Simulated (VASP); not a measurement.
# SiRu (Pm-3m) in VASP: further runs, part 2 of 2

VASP 6.6.1.

## 4. Single point, LDA (volume scaled by 0.98)

INCAR

```
SYSTEM = SiRu
  ALGO = Normal
  EDIFF = 1E-6
  ENCUT = 500
  GGA_COMPAT = .FALSE.
  ISIF = 2
  ISMEAR = -1
  LASPH = .TRUE.
  LCHARG = .TRUE.
  LELF = .TRUE.
  LREAL = .FALSE.
  LVHAR = .TRUE.
  LWAVE = .FALSE.
  NBANDS = 16
  NELM = 120
  PREC = Accurate
  SIGMA = 0.05
```

KPOINTS

```
k-points
0
G
  9 9 9
  0 0 0
```

POSCAR

```
SiRu
1.0
    2.8965521778      0.0000000000      0.0000000000
    0.0000000000      2.8965521778      0.0000000000
    0.0000000000      0.0000000000      2.8965521778
Ru Si
1 1
Direct
    0.0000000000      0.0000000000      0.0000000000
    0.5000000000      0.5000000000      0.5000000000
```

Command:

```bash
cat potpaw_LDA.64/Ru_pv/POTCAR potpaw_LDA.64/Si/POTCAR > POTCAR
mpirun -np 1 vasp_std > vasp.out
```

Wall time 18 s (1 thread of AMD EPYC 7R43 (Zen 3), shared host); peak memory 0.1 GiB.

It converged, with:

* Free energy: -18.0572 eV
* Pressure: 0.2 GPa
* Band gap on the k mesh: zero (band 9 reaches 13.92 eV, above the bottom of band 10 at 13.62 eV)

Levels at points of the mesh, in eV from the Fermi level:
| k point | band 5 | band 6 | band 7 | band 8 | band 9 | band 10 | band 11 | band 12 | band 13 | band 14 |
| --- | --- | --- | --- | --- | --- | --- | --- | --- | --- | --- |
| (0.00, 0.00, 0.00) | -5.39 | -5.39 | -0.98 | -0.98 | -0.98 | 2.61 | 2.61 | 2.61 | 9.50 | 9.50 |

## 5. Single point, LDA (volume scaled by 1.04)

INCAR

```
SYSTEM = SiRu
PREC = Accurate
ENCUT = 500
EDIFF = 1E-6
ISMEAR = -1
SIGMA = 0.05
LREAL = .False.
LASPH = .True.
NELM = 120
ALGO = Normal
ISIF = 2
LWAVE = .False.
LCHARG = .False.
NBANDS = 16
GGA_COMPAT = .False.
```

KPOINTS

```
regular mesh
0
Gamma
  9 9 9
  0 0 0
```

POSCAR

```
SiRu
1.0
    2.9544985242      0.0000000000      0.0000000000
    0.0000000000      2.9544985242      0.0000000000
    0.0000000000      0.0000000000      2.9544985242
Ru Si
1 1
Direct
    0.0000000000      0.0000000000      0.0000000000
    0.5000000000      0.5000000000      0.5000000000
```

Command:

```bash
cat potpaw_LDA.64/Ru_pv/POTCAR potpaw_LDA.64/Si/POTCAR > POTCAR
mpirun -np 1 vasp_std > vasp.out
```

It took 13 s on 1 thread of AMD EPYC 7R43 (Zen 3), shared host; peak memory 0.1 GiB.

The run converged. Its results:

```
Free energy            : -17.9849 eV
Pressure               : -15.0 GPa
Band gap on the k mesh : zero (band 9 reaches 12.87 eV, above the bottom of band 10 at 12.60 eV)
```

Levels at points of the mesh, in eV from the Fermi level:
```tsv
k point	band 5	band 6	band 7	band 8	band 9	band 10	band 11	band 12	band 13	band 14
(0.00, 0.00, 0.00)	-4.93	-4.93	-0.91	-0.91	-0.91	2.48	2.48	2.48	9.29	9.29
```

## 6. Single point, LDA (volume scaled by 1.06)

INCAR is that of step 5.

KPOINTS is that of step 5.

POSCAR

```
SiRu
1.0
    2.9733174935      0.0000000000      0.0000000000
    0.0000000000      2.9733174935      0.0000000000
    0.0000000000      0.0000000000      2.9733174935
Ru Si
1 1
Direct
    0.0000000000      0.0000000000      0.0000000000
    0.5000000000      0.5000000000      0.5000000000
```

Potentials or basis: VASP PAW LDA potentials, release 64 (Ru_pv, Si).

Command:

```bash
cat potpaw_LDA.64/Ru_pv/POTCAR potpaw_LDA.64/Si/POTCAR > POTCAR
mpirun -np 1 vasp_std > vasp.out
```

OUTCAR:

```text
SYSTEM = SiRu
   PREC = Accurate
   ENCUT = 500
   EDIFF = 1E-6
   ISMEAR = -1
   LREAL = .False.
   LASPH = .True.
   NELM = 120
   ISIF = 2

 ion  position               nearest neighbor table
   1  0.000  0.000  0.000-   2 2.57   2 2.57   2 2.57   2 2.57   2 2.57   2 2.57   2 2.57   2 2.57

   2  0.500  0.500  0.500-   1 2.57   1 2.57   1 2.57   1 2.57   1 2.57   1 2.57   1 2.57   1 2.57

  LATTYP: Found a simple cubic cell.
 ALAT       =     2.9733174935

  Lattice vectors:

[... 644 lines left out ...]

  FORCE on cell =-STRESS in cart. coord.  units (eV):
  Direction    XX          YY          ZZ          XY          YZ          ZX
  --------------------------------------------------------------------------------------
  -------------------------------------------------------------------------------------
  Total       -3.1165322     -3.1165322     -3.1165322      0.0000000     -0.0000000     -0.0000000
  in kB     -189.9583328   -189.9583328   -189.9583328      0.0000000     -0.0000000     -0.0000000
  external PRESSURE =    -189.9583328 kB  Pullay stress =       0.0000000 kB

 VOLUME and BASIS-vectors are now :
 -----------------------------------------------------------------------------
  energy-cutoff  :      500.00
  volume of cell :       26.29
      direct lattice vectors                 reciprocal lattice vectors
     2.973317494  0.000000000  0.000000000     0.336324662  0.000000000  0.000000000
     0.000000000  2.973317494  0.000000000     0.000000000  0.336324662  0.000000000
     0.000000000  0.000000000  2.973317494     0.000000000  0.000000000  0.336324662

 POSITION                                       TOTAL-FORCE (eV/Angst)
 -----------------------------------------------------------------------------------
      0.00000      0.00000      0.00000         0.000000      0.000000      0.000000
      1.48666      1.48666      1.48666         0.000000      0.000000      0.000000
 -----------------------------------------------------------------------------------
    total drift:                               -0.000000      0.000000      0.000000

  FREE ENERGIE OF THE ION-ELECTRON SYSTEM (eV)
  ---------------------------------------------------
  free  energy   TOTEN  =       -17.9323163758 eV

  energy  without entropy=      -17.9286991055  energy(sigma->0) =      -17.93050774
```

OSZICAR:

```text
N       E                     dE             d eps       ncg     rms          rms(c)
DAV:   1     0.116886587414E+03    0.11689E+03   -0.97244E+03  1120   0.107E+03
DAV:   2    -0.166267862152E+02   -0.13351E+03   -0.12904E+03  1328   0.302E+02
DAV:   3    -0.186484409569E+02   -0.20217E+01   -0.20085E+01  1368   0.385E+01
DAV:   4    -0.186581781442E+02   -0.97372E-02   -0.97342E-02  1416   0.298E+00
DAV:   5    -0.186582956385E+02   -0.11749E-03   -0.11749E-03  1416   0.273E-01    0.148E+01
DAV:   6    -0.181004675338E+02    0.55783E+00   -0.30104E+00  1264   0.179E+01    0.373E+00
DAV:   7    -0.179597386195E+02    0.14073E+00   -0.50033E-01  1176   0.681E+00    0.344E+00
DAV:   8    -0.179325241934E+02    0.27214E-01   -0.63123E-02  1232   0.196E+00    0.324E-01
DAV:   9    -0.179323978268E+02    0.12637E-03   -0.81590E-04  1504   0.240E-01    0.247E-01
DAV:  10    -0.179323210116E+02    0.76815E-04   -0.25526E-04  1176   0.178E-01    0.169E-02
DAV:  11    -0.179323165027E+02    0.45089E-05   -0.16280E-05  1288   0.442E-02    0.131E-02
DAV:  12    -0.179323163758E+02    0.12687E-06   -0.18829E-07   824   0.431E-03
   1 F= -.17932316E+02 E0= -.17930508E+02  d E =-.361727E-02
```

stdout:

```text
POSCAR found type information on POSCAR RuSi
 POSCAR found :  2 types and       2 ions
 scaLAPACK will be used
 LDA part: xc-table for (Slater(with rela. corr.)+CA(PZ))
 , standard interpolation
 POSCAR, INCAR and KPOINTS ok, starting setup
 FFT: planning ... GRIDC
 FFT: planning ... GRID_SOFT
 FFT: planning ... GRID
 WAVECAR not read
 entering main loop
```

Wall time 15 s (1 thread of AMD EPYC 7R43 (Zen 3), shared host); peak memory 0.1 GiB.

What came out:

```yaml
Free_energy: -17.9323 eV
Pressure: -19.0 GPa
Band_gap_on_the_k_mesh: zero (band 9 reaches 12.54 eV, above the bottom of band 10 at 12.29 eV)
```

Levels at points of the mesh, in eV from the Fermi level:
```
           k point  band 6  band 7  band 8  band 9  band 10  band 11  band 12  band 13
(0.00, 0.00, 0.00)   -4.80   -0.89   -0.89   -0.89     2.44     2.44     2.44     9.22
```

## 7. The runs side by side

```csv
cell,gap on the mesh (eV),pressure (GPa)
"a = 2.857 Å, 2 atoms",none,13.4
"a = 2.877 Å, 2 atoms",none,6.5
"a = 2.897 Å, 2 atoms",none,0.2
"a = 2.954 Å, 2 atoms",none,-15.0
"a = 2.973 Å, 2 atoms",none,-19.0
```

Alike in all rows: task single point; level LDA; potentials or basis VASP PAW LDA potentials, release 64 (Ru_pv, Si); no spin polarisation; k mesh 9 × 9 × 9; cutoff (eV) 500; smearing fermi-dirac 0.05 eV.

Absolute energies hang on the potentials; compare differences alone.
